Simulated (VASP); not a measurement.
**Mg: relaxation of cell and atoms with PBEsol**

Crystal: Mg.

```
CELL_PARAMETERS angstrom
3.20927 0.00000 0.00000
-1.60464 2.77931 0.00000
0.00000 0.00000 5.21033
ATOMIC_POSITIONS crystal
Mg 0.33333 0.66667 0.25000
Mg 0.66667 0.33333 0.75000
```

| Property | Result |
| --- | --- |
| Program | VASP 6.6.1 |
| Task | relaxation of cell and atoms |
| Functional | PBEsol |
| Potentials or basis | VASP PAW PBE potentials, release 64 (Mg) |
| Cutoff | 600 eV |
| k mesh | 11 × 11 × 6 |
| Occupations | fermi-dirac, width 0.1 eV |
| Spin | no spin polarisation |
| Dipole correction | no |
| Further INCAR settings | ALGO = Normal; EDIFF = 1e-07; IBRION = 2; EDIFFG = -0.01; NSW = 80; ISIF = 3 |

```
Relaxed volume                        : 22.48 Å³/atom
Relaxed cell                          : a = 3.174 Å, b = 3.174 Å, c = 5.153 Å, α = 90.00°, β = 90.00°, γ = 120.00°
Space group after relaxing (to 0.1 Å) : P6_3/mmc (No. 194)
Energy gained by relaxing             : 2.9 meV/atom
Ionic steps                           : 3
Pressure after relaxing               : 0.0 GPa
Band gap on the k mesh                : zero (bands 2 and 3 overlap by 2.11 eV)
```

Step by step:
```
step  energy change (eV)  largest force (eV/Å)  pressure (GPa)  volume (Å³)
   1              0.0000                0.0000           -1.19        46.47
   2             -0.0054                0.0000           -0.31        45.33
   3             -0.0058                0.0000           -0.01        44.96
```

Final structure:
```cif
data_structure
_symmetry_space_group_name_H-M 'P 1'
_symmetry_Int_Tables_number 1
_cell_length_a 3.1740
_cell_length_b 3.1740
_cell_length_c 5.1535
_cell_angle_alpha 90.000
_cell_angle_beta 90.000
_cell_angle_gamma 120.000
_cell_volume 44.96
loop_
_atom_site_label
_atom_site_type_symbol
_atom_site_fract_x
_atom_site_fract_y
_atom_site_fract_z
_atom_site_occupancy
Mg1 Mg 0.33333 0.66667 0.25000 1
Mg2 Mg 0.66667 0.33333 0.75000 1
```

Levels at points of the mesh, in eV from the Fermi level:
```
           k point  band 1  band 2  band 3  band 4  band 5  band 6
(0.00, 0.00, 0.00)   -7.02   -1.72   -1.23   11.05   11.05   11.21
(0.00, 0.00, 0.50)   -5.61   -5.61    5.09    5.09   11.80   11.80
```

Wall time 33 s on 1 thread of Intel(R) Xeon(R) Processor (Emerald Rapids), with other jobs on the host, peak memory 0.19 GiB.

Caveat: the PAW data sets were made with another functional, which shifts forces and pressure a little.
